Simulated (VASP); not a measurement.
Wanted: the native input for a VASP 6.6.1 run.

```yaml
Task: single point
Functional: r2SCAN
Potentials_or_basis: VASP PAW PBE potentials, release 64 (Ga_d, N)
Cutoff: 520 eV
k_mesh: 12 × 12 × 6
Occupations: gaussian, width 0.05 eV
Spin: no spin polarisation
Dipole_correction: no
Further_INCAR_settings: ALGO = Normal; EDIFF = 1e-06; NBANDS = 26
```

The system is GaN.

```
Ga N
1.0
     3.18310    0.00000    0.00000
    -1.59155    2.75664    0.00000
     0.00000    0.00000    5.18360
Ga N
2 2
Direct
  0.33333 0.66667 0.02805
  0.66667 0.33333 0.47017
  0.33333 0.66667 0.37854
  0.66667 0.33333 0.87324
```

This cell differs from its parent crystal: mode 6 (335.5 1/cm) frozen in, largest displacement +0.150 Å.

One way to write it, as run:

POSCAR

```
GaN
1.0
    3.1830984299      0.0000000000      0.0000000000
   -1.5915492150      2.7566441030      0.0000000000
    0.0000000000      0.0000000000      5.1835962425
Ga N
2 2
Direct
    0.3333333333      0.6666666667      1.0280475436
    0.6666666667      0.3333333333      0.4701726656
    0.3333333333      0.6666666667      0.3785362268
    0.6666666667      0.3333333333      0.8732435640
```

INCAR.step1

```
SYSTEM = GaN
  PREC = Accurate
  ENCUT = 520
  ISMEAR = 0
  SIGMA = 0.05
  LREAL = .False.
  LASPH = .True.
  NELM = 60
  NBANDS = 26
  GGA = PE
  ALGO = Normal
  EDIFF = 1E-4
  LWAVE = .True.
  LCHARG = .False.
```

INCAR.step2

```
SYSTEM = GaN
  PREC = Accurate
  ENCUT = 520
  EDIFF = 1E-6
  ISMEAR = 0
  SIGMA = 0.05
  LREAL = .False.
  LASPH = .True.
  NELM = 60
  ALGO = Normal
  ISIF = 2
  LWAVE = .False.
  LCHARG = .False.
  METAGGA = R2SCAN
  LMIXTAU = .True.
  NBANDS = 26
  ISTART = 1
```

KPOINTS

```
Automatic mesh
0
Gamma
  12 12 6
  0 0 0
```

Potentials or basis: VASP PAW PBE potentials, release 64 (Ga_d, N).

Launch:

```bash
$ cat potpaw_PBE.64/Ga_d/POTCAR potpaw_PBE.64/N/POTCAR > POTCAR
$ cp INCAR.step1 INCAR
$ mpirun -np 1 vasp_std > vasp.out
$ cp INCAR.step2 INCAR
$ mpirun -np 1 vasp_std > vasp.out
```

It gave:

The pressure is 4.3 GPa. The largest force is 5.227 eV/Å and the band gap on the k mesh is 1.46 eV, direct.

Caveat: the cell differs from its parent crystal (mode 6 (335.5 1/cm) frozen in, largest displacement +0.150 Å); the PAW data sets were made with another functional, which shifts forces and pressure a little.

Wall time 4.2 min on 1 thread of Intel Xeon 6975P-C, on a shared host, peak memory 0.24 GiB.
